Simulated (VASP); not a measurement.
# NiPtF6 in VASP: single point with r2SCAN+U

Aim: the single point of NiPtF6 with r2SCAN+U.

Everything below comes from runs of VASP 6.6.1. Logs are shortened: lines on timing, memory, paths and dates and some standing lists are left out, and cuts for length are marked.

## 1. The cell of the first run

The cell holds a slab with vacuum, 8 atoms: a = 5.325 Å, b = 5.213 Å, c = 15.280 Å, α = 90.00°, β = 90.00°, γ = 91.40°.

## 2. Single point, r2SCAN+U

Contents of POSCAR:

```
NiPtF6
1.0
    5.3253830000      0.0000000000      0.0000000000
   -0.1275920000      5.2115510000      0.0000000000
    0.0000000000      0.0000000000     15.2795590000
Ni F Pt
1 6 1
Direct
    0.6302940000      0.3420640000      0.0704880000
    0.8496020000      0.0022680000      0.0435720000
    0.1136100000      0.9651710000      0.1958380000
    0.9553850000      0.5384090000      0.1064390000
    0.4447400000      0.6307760000      0.1010290000
    0.6269460000      0.1971030000      0.1996860000
    0.3336030000      0.1294010000      0.0406880000
    0.1395650000      0.8322880000      0.0689110000
```

Contents of INCAR.step1:

```
SYSTEM = NiPtF6
PREC = Accurate ; ENCUT = 520
ISMEAR = 0 ; SIGMA = 0.0244
LREAL = .FALSE. ; LASPH = .TRUE.
NELM = 150 ; LMAXMIX = 4
LDAU = .TRUE. ; LDAUTYPE = 2
LDAUL = 2 -1 -1 ; LDAUU = 2.18 0 0
LDAUJ = 0 0 0 ; GGA = PE
ALGO = Normal ; EDIFF = 1E-4
LWAVE = .TRUE. ; LCHARG = .FALSE.
```

Contents of INCAR.step2:

```
SYSTEM = NiPtF6
PREC = Accurate ; ENCUT = 520
EDIFF = 1E-7 ; ISMEAR = -1
SIGMA = 0.0244 ; LREAL = .FALSE.
LASPH = .TRUE. ; NELM = 150
ALGO = Normal ; ISIF = 2
LWAVE = .FALSE. ; LCHARG = .FALSE.
LMAXMIX = 4 ; LDAU = .TRUE.
LDAUTYPE = 2 ; LDAUL = 2 -1 -1
LDAUU = 2.18 0 0 ; LDAUJ = 0 0 0
LDAUPRINT = 1 ; METAGGA = R2SCAN
LMIXTAU = .TRUE. ; LORBIT = 11
ISTART = 1
```

Contents of KPOINTS:

```
Automatic mesh
0
Gamma
  4 4 1
  0.5 0.5 0
```

Potentials or basis: VASP PAW PBE potentials, release 64 (Ni, F, Pt).

The run is started by

```sh
> cat potpaw_PBE.64/Ni/POTCAR potpaw_PBE.64/F/POTCAR potpaw_PBE.64/Pt/POTCAR > POTCAR
> cp INCAR.step1 INCAR
> mpirun -np 1 vasp_std > vasp.out
> cp INCAR.step2 INCAR
> mpirun -np 1 vasp_std > vasp.out
```

OUTCAR:

```text
SYSTEM = NiPtF6
   PREC = Accurate
   ENCUT = 520
   EDIFF = 1E-7
   ISMEAR = -1
   LREAL = .FALSE.
   LASPH = .TRUE.
   NELM = 150
   ISIF = 2
   METAGGA = R2SCAN
   LORBIT = 11
   ISTART = 1

 ion  position               nearest neighbor table
   1  0.630  0.342  0.070-   5 1.88   7 1.96   4 2.06   6 2.11   2 2.18
   2  0.850  0.002  0.044-   8 1.84   1 2.18
   3  0.114  0.965  0.196-   8 2.07
   4  0.955  0.538  0.106-   8 1.89   1 2.06
   5  0.445  0.631  0.101-   1 1.88   8 2.02
   6  0.627  0.197  0.200-   1 2.11
   7  0.334  0.129  0.041-   8 1.89   1 1.96
   8  0.140  0.832  0.069-   2 1.84   4 1.89   7 1.89   5 2.02   3 2.07

  Warning from LATTYP: Monoclinic adjustment (A1->A3, A2->A1, A3->A2)!
  LATTYP: Found a simple monoclinic cell.
 ALAT       =     5.2131126541
 B/A-ratio  =     2.9309857688
 C/A-ratio  =     1.0215361442
 COS(beta)  =    -0.0244752048

  Lattice vectors:

 A1 = (  -0.1275920000,   5.2115510000,   0.0000000000)
 A2 = (   0.0000000000,   0.0000000000,  15.2795590000)
 A3 = (   5.3253830000,   0.0000000000,   0.0000000000)

Analysis of symmetry for initial positions (statically):
=====================================================================
 Subroutine PRICEL returns:
 Original cell was already a primitive cell.

 Routine SETGRP: Setting up the symmetry group for a
 simple monoclinic supercell.

 Subroutine GETGRP returns: Found  1 space group operations
 (whereof  1 operations were pure point group operations)
 out of a pool of  4 trial point group operations.

The static configuration has the point symmetry C_1 .

Analysis of symmetry for dynamics (positions and initial velocities):
=====================================================================
 Subroutine PRICEL returns:
 Original cell was already a primitive cell.

 Routine SETGRP: Setting up the symmetry group for a
 simple monoclinic supercell.

 Subroutine GETGRP returns: Found  1 space group operations
 (whereof  1 operations were pure point group operations)
 out of a pool of  4 trial point group operations.

The dynamic configuration has the point symmetry C_1 .

 Subroutine INISYM returns: Found  1 space group operations
 (whereof  1 operations are pure point group operations),
 and found     1 'primitive' translations

----------------------------------------------------------------------------------------

                                     Primitive cell

  volume of cell :     424.0613

  direct lattice vectors                    reciprocal lattice vectors
     5.325383000  0.000000000  0.000000000     0.187779921  0.004597329  0.000000000
    -0.127592000  5.211551000  0.000000000     0.000000000  0.191881457  0.000000000
     0.000000000  0.000000000 15.279559000     0.000000000  0.000000000  0.065446915

  length of vectors
     5.325383000  5.213112654 15.279559000     0.187836190  0.191881457  0.065446915

  position of ions in fractional coordinates (direct lattice)
     0.630294000  0.342064000  0.070488000
     0.849602000  0.002268000  0.043572000
     0.113610000  0.965171000  0.195838000
     0.955385000  0.538409000  0.106439000
     0.444740000  0.630776000  0.101029000
     0.626946000  0.197103000  0.199686000
     0.333603000  0.129401000  0.040688000
     0.139565000  0.832288000  0.068911000

  ion indices of the primitive-cell ions
   primitive index   ion index
                 1           1
                 2           2
                 3           3
                 4           4
                 5           5
                 6           6
                 7           7
                 8           8

----------------------------------------------------------------------------------------

 KPOINTS: Automatic mesh

Automatic generation of k-mesh.
 Grid dimensions read from file:
 generate k-points for:    4    4    1

 Generating k-lattice:

[... 21 lines left out ...]
 -0.125000  0.125000  0.000000      2.000000
  0.125000  0.375000  0.000000      2.000000
  0.375000  0.375000  0.000000      2.000000
 -0.375000  0.375000  0.000000      2.000000
 -0.125000  0.375000  0.000000      2.000000
   k-points           NKPTS =      8   k-points in BZ     NKDIM =      8   number of bands    NBANDS=     37
   number of dos      NEDOS =    301   number of ions     NIONS =      8
   total plane-waves  NPLWV = 192000
   dimension x,y,z NGX =    40 NGY =   40 NGZ =  120
   dimension x,y,z NGXF=    80 NGYF=   80 NGZF=  240
   ions per type =               1   6   1
   NGX,Y,Z   is equivalent  to a cutoff of  12.49, 12.76, 13.06 a.u.
   NGXF,Y,Z  is equivalent  to a cutoff of  24.97, 25.51, 26.11 a.u.
 SYSTEM =  NiPtF6
   PREC   = accura    normal or accurate (medium, high low for compatibility)
   ISTART =      1    job   : 0-new  1-cont  2-samecut
   ICHARG =      0    charge: 1-file 2-atom 10-const
   ISPIN  =      1    spin polarized calculation?
   LNONCOLLINEAR =      F non collinear calculations
   LSORBIT =      F    spin-orbit coupling
   LASPH  =      T    aspherical Exc in radial PAW
   ENCUT  =  520.0 eV  38.22 Ry    6.18 a.u.   9.90  9.69 28.41*2*pi/ulx,y,z
   NELM   =    150;   NELMIN=  2; NELMDL=  0     # of ELM steps
   EDIFF  = 0.1E-06   stopping-criterion for ELM
   LREAL  =      F    real-space projection
   EDIFFG = 0.1E-05   stopping-criterion for IOM
   NSW    =      0    number of steps for IOM
   IBRION =     -1    ionic relax: 0-MD 1-quasi-New 2-CG
   NFREE  =      0    steps in history (QN), initial steepest desc. (CG)
   ISIF   =      2    stress and relaxation
   ISYM   =      2    0-nonsym 1-usesym 2-fastsym
   POTIM  = 0.5000    time-step for ionic-motion
   TEBEG  =    0.0;   TEEND  =   0.0 temperature during run
   PSTRESS=    0.0 pullay stress
   NELECT =      62.0000    total number of electrons
   NUPDOWN=      -1.0000    fix difference up-down
   EMIN   =  10.00;   EMAX   =-10.00  energy-range for DOS
   EFERMI =   0.00;   METHOD = LEGACY
   ISMEAR =    -1;   SIGMA  =   0.02  broadening in eV -4-tet -1-fermi 0-gaus
   EFERMI_NEDOS =   21; number of points for ismear=-14 and -15
   IALGO  =     38    algorithm
   IMIX   =      4    mixing-type and parameters
     AMIX     =   0.40;   BMIX     =  1.00
     AMIX_MAG =   1.60;   BMIX_MAG =  1.00
  volume/ion in A,a.u.               =      53.01       357.71
  Fermi-wavevector in a.u.,A,eV,Ry     =   0.862441  1.629776 10.120064  0.743804
  Thomas-Fermi vector in A             =   1.980243
   LORBIT       =     11    0 simple, 1 ext, 2 COOP (PROOUT), +10 PAW based schemes
 LDA+U is selected, type is set to LDAUTYPE =  2
   angular momentum for each species LDAUL =     2   -1   -1
   U (eV)           for each species LDAUU =   2.2  0.0  0.0
   J (eV)           for each species LDAUJ =   0.0  0.0  0.0
   METAGGA = R2SCAN    functional components
   LHFCALC =     F    Hartree Fock is set to
   AEXX    =    0.0000 exact exchange contribution
   IVDW    =     0    specifies the selected vdW correction
   LEPSILON=     F    determine dielectric tensor
   LRPA    =     F    only Hartree local field effects (RPA)
 non-spin polarized calculation
  energy-cutoff  :      520.00
  volume of cell :      424.06
 maximum number of plane-waves:     11440
   NGX = 19   NGY = 19   NGZ = 57

atom =   1  type =  1  l = 2

 onsite density matrix

spin component  1

  0.5698 -0.0310  0.0619 -0.1260 -0.1419
 -0.0310  0.8932  0.1198 -0.0132 -0.0220
  0.0619  0.1198  0.7895  0.0243  0.0372
 -0.1260 -0.0132  0.0243  0.9306 -0.0462
 -0.1419 -0.0220  0.0372 -0.0462  0.9249

spin component  2

  0.5698 -0.0310  0.0619 -0.1260 -0.1419
 -0.0310  0.8932  0.1198 -0.0132 -0.0220
  0.0619  0.1198  0.7895  0.0243  0.0372
 -0.1260 -0.0132  0.0243  0.9306 -0.0462
 -0.1419 -0.0220  0.0372 -0.0462  0.9249

 occupancies and eigenvectors

  o =  0.4527  v =  0.8554  0.1566 -0.2672  0.2736  0.3122  0.0000  0.0000  0.0000  0.0000  0.0000      0.0000  0.0000  0.0000  0.0000  0.0000  0.0000  0.0000  0.0000  0.0000  0.0000
  o =  0.4527  v =  0.0000  0.0000  0.0000  0.0000  0.0000  0.8554  0.1566 -0.2672  0.2736  0.3122      0.0000  0.0000  0.0000  0.0000  0.0000  0.0000  0.0000  0.0000  0.0000  0.0000
  o =  0.7367  v =  0.3076 -0.5302  0.7861  0.0728  0.0323  0.0000  0.0000  0.0000  0.0000  0.0000      0.0000  0.0000  0.0000  0.0000  0.0000  0.0000  0.0000  0.0000  0.0000  0.0000
  o =  0.7367  v =  0.0000  0.0000  0.0000  0.0000  0.0000  0.3076 -0.5302  0.7861  0.0728  0.0323      0.0000  0.0000  0.0000  0.0000  0.0000  0.0000  0.0000  0.0000  0.0000  0.0000
  o =  0.9702  v =  0.3381 -0.1246 -0.1252 -0.9075 -0.1757  0.0000  0.0000  0.0000  0.0000  0.0000      0.0000  0.0000  0.0000  0.0000  0.0000  0.0000  0.0000  0.0000  0.0000  0.0000
  o =  0.9702  v =  0.0000  0.0000  0.0000  0.0000  0.0000  0.3381 -0.1246 -0.1252 -0.9075 -0.1757      0.0000  0.0000  0.0000  0.0000  0.0000  0.0000  0.0000  0.0000  0.0000  0.0000
  o =  0.9720  v =  0.0427  0.8096  0.5425 -0.1912  0.1088  0.0000  0.0000  0.0000  0.0000  0.0000      0.0000  0.0000  0.0000  0.0000  0.0000  0.0000  0.0000  0.0000  0.0000  0.0000
  o =  0.9720  v =  0.0000  0.0000  0.0000  0.0000  0.0000  0.0427  0.8096  0.5425 -0.1912  0.1088      0.0000  0.0000  0.0000  0.0000  0.0000  0.0000  0.0000  0.0000  0.0000  0.0000
  o =  0.9765  v =  0.0000  0.0000  0.0000  0.0000  0.0000  0.2398  0.1530  0.0248  0.2443 -0.9267      0.0000  0.0000  0.0000  0.0000  0.0000  0.0000  0.0000  0.0000  0.0000  0.0000
  o =  0.9765  v =  0.2398  0.1530  0.0248  0.2443 -0.9267  0.0000  0.0000  0.0000  0.0000  0.0000      0.0000  0.0000  0.0000  0.0000  0.0000  0.0000  0.0000  0.0000  0.0000  0.0000

 number of electron      62.0000000 magnetization

 Free energy of the ion-electron system (eV)
  ---------------------------------------------------
  ext. energy  EPLUGINS =         0.00000000
  ---------------------------------------------------
  free energy    TOTEN  =       -88.32170356 eV

  energy without entropy =      -88.29032155  energy(sigma->0) =      -88.30601256

 E-fermi :  -5.5881     XC(G=0):  -2.9987

 val. band max:       -5.6226253182   @ k =  -0.1250   0.3750   0.0000
 cond. band min:      -5.5752705049   @ k =  -0.3750   0.1250   0.0000
 fundamental gap:      0.0473548133
 Fermi energy:        -5.5881458651

 k-point     1 :       0.1250    0.1250    0.0000
  band No.  band energies     occupation
      1     -30.8864      2.00000
      2     -30.4395      2.00000
      3     -30.2165      2.00000
      4     -29.8773      2.00000
      5     -27.7604      2.00000
      6     -26.1379      2.00000
[... 309 lines left out ...]
     36       0.6661      0.00000
     37       2.0824      0.00000

------------------------ aborting loop because EDIFF is reached ----------------------------------------

  FORCE on cell =-STRESS in cart. coord.  units (eV):
  Direction    XX          YY          ZZ          XY          YZ          ZX
  --------------------------------------------------------------------------------------
  -------------------------------------------------------------------------------------
  Total        1.9738697      1.1345395     -8.6010799      0.0591987     -2.7349940     -0.2626873
  in kB        7.4576225      4.2864872    -32.4963742      0.2236628    -10.3332826     -0.9924783
  external PRESSURE =      -6.9174215 kB  Pullay stress =       0.0000000 kB

 VOLUME and BASIS-vectors are now :
 -----------------------------------------------------------------------------
  energy-cutoff  :      520.00
  volume of cell :      424.06
      direct lattice vectors                 reciprocal lattice vectors
     5.325383000  0.000000000  0.000000000     0.187779921  0.004597329  0.000000000
    -0.127592000  5.211551000  0.000000000     0.000000000  0.191881457  0.000000000
     0.000000000  0.000000000 15.279559000     0.000000000  0.000000000  0.065446915

 POSITION                                       TOTAL-FORCE (eV/Angst)
 -----------------------------------------------------------------------------------
      3.31291      1.78268      1.07703         0.609271     -1.297681      3.437619
      4.52417      0.01182      0.66576        -3.066458      2.206731     -1.147048
      0.48187      5.03004      2.99232         0.174385     -0.693977     -2.041151
      5.01909      2.80595      1.62634        -1.909369     -1.985719     -0.472948
      2.28793      3.28732      1.54368        -0.096300      0.169639     -0.709681
      3.31358      1.02721      3.05111         0.021832      0.785731     -2.276217
      1.76005      0.67438      0.62169         1.625398      2.346794     -1.064977
      0.63704      4.33751      1.05293         2.641239     -1.531518      4.274402
 -----------------------------------------------------------------------------------
    total drift:                               -0.001656     -0.010943      0.006845

  FREE ENERGIE OF THE ION-ELECTRON SYSTEM (eV)
  ---------------------------------------------------
  free  energy   TOTEN  =       -88.3217035613 eV

  energy  without entropy=      -88.2903215498  energy(sigma->0) =      -88.30601256

 total charge

# of ion       s       p       d       tot
------------------------------------------
    1        0.253   0.284   8.196   8.733
    2        1.744   4.365   0.000   6.108
    3        1.757   4.187   0.000   5.944
    4        1.746   4.332   0.000   6.077
    5        1.743   4.336   0.000   6.079
    6        1.749   4.204   0.000   5.953
    7        1.738   4.376   0.000   6.115
    8        0.554   0.675   7.865   9.094
--------------------------------------------------
tot         11.284  26.759  16.061  54.103
```

Wall time 38 min (1 thread of Intel Xeon Platinum 8488C (Sapphire Rapids), shared host); peak memory 0.55 GiB.

Results:

```yaml
Free_energy: -88.3217 eV
Largest_force: 5.253 eV/Å
Band_gap_on_the_k_mesh: zero (filled and empty bands touch)
Valence_electrons_inside_the_program's_atomic_spheres: Ni 8.73; F 6.11, 5.94, 6.08, 5.95, 6.12 (each value once); Pt 9.09
```

Forces in eV/Å, atoms in the order of the input:
```
Ni   0.609 -1.298  3.438
F   -3.066  2.207 -1.147
F    0.174 -0.694 -2.041
F   -1.909 -1.986 -0.473
F   -0.096  0.170 -0.710
F    0.022  0.786 -2.276
F    1.625  2.347 -1.065
Pt   2.641 -1.532  4.274
```

Levels at points of the mesh, in eV from the Fermi level:
| k point | band 29 | band 30 | band 31 | band 32 | band 33 | band 34 |
| --- | --- | --- | --- | --- | --- | --- |
| (0.12, 0.12, 0.00) | -0.43 | -0.26 | -0.11 | 0.04 | 0.31 | 3.02 |

Eigenvalues of the final occupation matrices:
```
    site  spin  trace               eigenvalues
site 1 d     1   4.11  0.45 0.74 0.97 0.97 0.98
site 1 d     2   4.11  0.45 0.74 0.97 0.97 0.98
```

Caveat: there is no dipole correction, which matters where the two faces differ; the PAW data sets were made with another functional, which shifts forces and pressure a little; spin-orbit coupling is left out, which moves the levels of the heavy elements; the run has no spin polarisation; U without spin polarisation on a metal has little footing.

The gap in the log of VASP goes by the Fermi energy; the results here count the filled bands.